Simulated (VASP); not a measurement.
Wanted: the native input for a VASP 6.6.1 run.

```
Task                   : single point
Functional             : PBEsol
Potentials or basis    : VASP PAW PBE potentials, release 64 (Zn, S)
Cutoff                 : 520 eV
k mesh                 : 2 × 2 × 2, shifted
Occupations            : gaussian, width 0.02 eV
Spin                   : no spin polarisation
Dipole correction      : no
Further INCAR settings : LREAL = Auto; ALGO = Normal; EDIFF = 1e-07; NBANDS = 166
```

The structure of ZnS lies in POSCAR:

```
ZnS
1.0
   -5.3561494797     -5.3561494797      5.3561494797
    5.3561494797      5.3561494797      5.3561494797
   -5.3561494797      5.3561494797     -5.3561494797
Zn S
16 16
Direct
    0.2499376859      0.5010796370      0.2500395505
    0.4999947412      0.5012852717      0.0002513202
    0.2498631688      0.7512551882      0.0005104761
    0.7500917842      0.5011877588      0.7501882630
    0.4999274148      0.7513143016      0.7503191851
    0.2501958133      0.0010805403      0.7501855189
    0.0002266299      0.5014783733      0.5002949398
    0.7499624565      0.7513432489      0.5005806818
    0.4999360897      0.0013107161      0.5000873367
    0.2499146494      0.2514084945      0.5006882164
   -0.0001615587      0.7516050487      0.2503664011
    0.7499110204      0.0013020764      0.2501010372
    0.4998151685      0.2512866277      0.2503899390
    0.0000544134      0.0013197558      0.0002398079
    0.7500072786      0.2515662529      0.0006343946
   -0.0002805182      0.2511542212      0.7501547650
   -0.0001867861      0.2512257504      0.0002457630
    0.2498916643      0.2511580710      0.7504530226
    0.0000407561      0.5012668413      0.7502313036
    0.4998634468      0.2513374303      0.5003637810
    0.2501163731      0.5013322936      0.5002520757
   -0.0000720353      0.7513105179      0.5003419321
    0.7499731979      0.2513861267      0.2504929196
    0.5000844535      0.5013540960      0.2503305171
    0.2498001434      0.7511853995      0.2503713294
    0.0000395107      0.0014718766      0.2503537456
    0.7500395225      0.5014263503      0.0003125063
    0.4998735464      0.7512677910      0.0002811054
    0.2499954537      0.0012496860      0.0002538358
    0.7499874213      0.7512791454      0.7504658955
    0.5002431763      0.0014200797      0.7503280542
    0.7498845471      0.0011811912      0.5001113984
```

One way to write it, as run:

INCAR

```
PREC = Accurate
ENCUT = 520
EDIFF = 1E-7
ISMEAR = 0
SIGMA = 0.02
LREAL = Auto
LASPH = True
NELM = 80
ALGO = Normal
ISIF = 2
LWAVE = False
LCHARG = False
GGA = PS
NBANDS = 166
KPAR = 2
NCORE = 2
```

KPOINTS

```
Automatic mesh
0
Gamma
  2 2 2
  0.5 0.5 0.5
```

Potentials or basis: VASP PAW PBE potentials, release 64 (Zn, S).

The run is started by

```bash
$ cat potpaw_PBE.64/Zn/POTCAR potpaw_PBE.64/S/POTCAR > POTCAR
$ mpirun -np 4 vasp_std > vasp.out
```

Results of the run:

```
Pressure               : 0.2 GPa
Largest force          : 0.011 eV/Å
Band gap on the k mesh : 3.75 eV
```

Caveat: the PAW data sets were made with another functional, which shifts forces and pressure a little; a shifted mesh leaves out Γ, where band edges can lie.

It took 8.3 min on 4 MPI ranks on Oxide Virtual Turin-like Processor, on a shared host, peak memory 0.48 GiB a rank.
